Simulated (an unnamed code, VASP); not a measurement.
**NaBe3 in VASP and in the unnamed code**

```
Na Be
1.0
     3.97979    0.00000    0.00000
     0.00000    4.95045    0.00000
     0.00000    0.00000    4.18799
Na Be
2 6
Direct
  0.00000 0.00000 0.67000
  0.50000 0.50000 0.33000
  0.00000 0.25000 0.16700
  0.00000 0.75000 0.16700
  0.50000 0.75000 0.83300
  0.50000 0.25000 0.83300
  0.50000 0.00000 0.33000
  0.00000 0.50000 0.67000
```

Alike in both runs: task relaxation of cell and atoms; functional PBE; k mesh 4 × 4 × 4; occupations gaussian, width 0.1 eV; no spin polarisation.

```csv
,VASP,unnamed code
version,VASP 6.6.1,unnamed code
potentials or method,"VASP PAW PBE potentials, release 64 (Na_pv, Be)","scalar-relativistic, plane waves, PAW"
plane-wave cutoff (eV),600,420
valence electrons in the cell,26,30
```

The unnamed code gave:

```
gap on the k mesh at the Fermi level, each at its own relaxed structure (eV)  : none
relaxed volume (Å³/atom)                                                      : 15.38
relaxed length of the cell vector where the two differ most in proportion (Å) : 6.307
```

Problem. Estimate VASP's values.

Solution. gap on the k mesh at the Fermi level, each at its own relaxed structure (eV): none; relaxed volume (Å³/atom): 15.31; relaxed length of the cell vector where the two differ most in proportion (Å): 6.265.

A gap of «none» marks a metal or a gap that the smearing closes. VASP's potentials hold 26 valence electrons a cell and the unnamed code's 30, so a difference there can come from the potentials and not from the codes.

The k mesh is coarse, so the values compare programs but aren't converged. Noted on VASP's run: the volume moved by over 15 %.

Time and hardware:

|  | VASP | unnamed code |
| --- | --- | --- |
| wall time | not given | 103 s |
| run on | 1 core | 1 thread |
| processor | Intel Xeon Platinum 8375C (Ice Lake) | Arm Neoverse N1 |
| launch command | `mpirun -np 1 vasp_std > vasp.out` | `dft run input.yaml --threads 1 --pin off --max-ram 2560MiB --backend cpu --events-out ev --progress --plain --runs-dir out` |

Each run was timed once on a host shared with other jobs, which can slow it. The unnamed code's time covers its whole relaxation, of 16 steps. The unnamed code was a development build.
